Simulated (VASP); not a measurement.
Write the native input for VASP 6.6.1 that does the following.

```yaml
Task: single point
Functional: r2SCAN
Potentials_or_basis: VASP PAW PBE potentials, release 64 (Ni)
Cutoff: 520 eV
k_mesh: 11 × 11 × 11
Occupations: fermi-dirac, width 0.1 eV
Spin: no spin polarisation
Dipole_correction: no
Further_INCAR_settings: ALGO = Normal; EDIFF = 1e-07; NBANDS = 17
```

Ni:

```
Ni
1.0
     0.00000    2.50720    2.50720
     2.50720    0.00000    2.50720
     2.50720    2.50720    0.00000
Ni
2
Cartesian
  0.6268 0.6268 0.6268
  4.3876 4.3876 4.3876
```

The input as run:

POSCAR

```
Ni
1.0
    0.0000000000      2.5072019934      2.5072019934
    2.5072019934      0.0000000000      2.5072019934
    2.5072019934      2.5072019934      0.0000000000
Ni
2
Direct
    0.1250000000      0.1250000000      0.1250000000
    0.8750000000      0.8750000000      0.8750000000
```

INCAR.step1

```
SYSTEM = Ni
PREC     = Accurate       ! precision mode
ENCUT    = 520            ! plane-wave cutoff, eV
ISMEAR   = -1             ! smearing method
SIGMA    = 0.1            ! smearing width, eV
LREAL    = .False.        ! projectors in reciprocal space
LASPH    = .True.         ! aspherical terms in the spheres
NELM     = 100            ! most SCF steps
NBANDS   = 17             ! bands
GGA      = PE             ! functional
ALGO     = Normal         ! electronic algorithm
EDIFF    = 1E-4           ! SCF threshold, eV
LWAVE    = .True.         ! write WAVECAR
LCHARG   = .False.        ! write CHGCAR
```

INCAR.step2

```
SYSTEM = Ni
PREC     = Accurate       ! precision mode
ENCUT    = 520            ! plane-wave cutoff, eV
EDIFF    = 1E-7           ! SCF threshold, eV
ISMEAR   = -1             ! smearing method
SIGMA    = 0.1            ! smearing width, eV
LREAL    = .False.        ! projectors in reciprocal space
LASPH    = .True.         ! aspherical terms in the spheres
NELM     = 100            ! most SCF steps
ALGO     = Normal         ! electronic algorithm
ISIF     = 2              ! what is computed and relaxed
LWAVE    = .False.        ! write WAVECAR
LCHARG   = .False.        ! write CHGCAR
METAGGA  = R2SCAN         ! meta-GGA
LMIXTAU  = .True.       
NBANDS   = 17             ! bands
ISTART   = 1
```

KPOINTS

```
regular mesh
0
Gamma
  11 11 11
  0 0 0
```

Potentials or basis: VASP PAW PBE potentials, release 64 (Ni).

Run with:

```bash
$ cat potpaw_PBE.64/Ni/POTCAR > POTCAR
$ cp INCAR.step1 INCAR
$ mpirun -np 1 vasp_std > vasp.out
$ cp INCAR.step2 INCAR
$ mpirun -np 1 vasp_std > vasp.out
```

It gave:

The pressure is 0.0 GPa and the band gap on the k mesh is zero (band 10 reaches 4.96 eV, above the bottom of band 11 at 4.64 eV).

Caveat: the PAW data sets were made with another functional, which shifts forces and pressure a little; the run has no spin polarisation.

Run time: 88 s on 1 thread of Intel(R) Xeon(R) Platinum 8488C (Sapphire Rapids), on a shared host, peak memory 0.17 GiB.
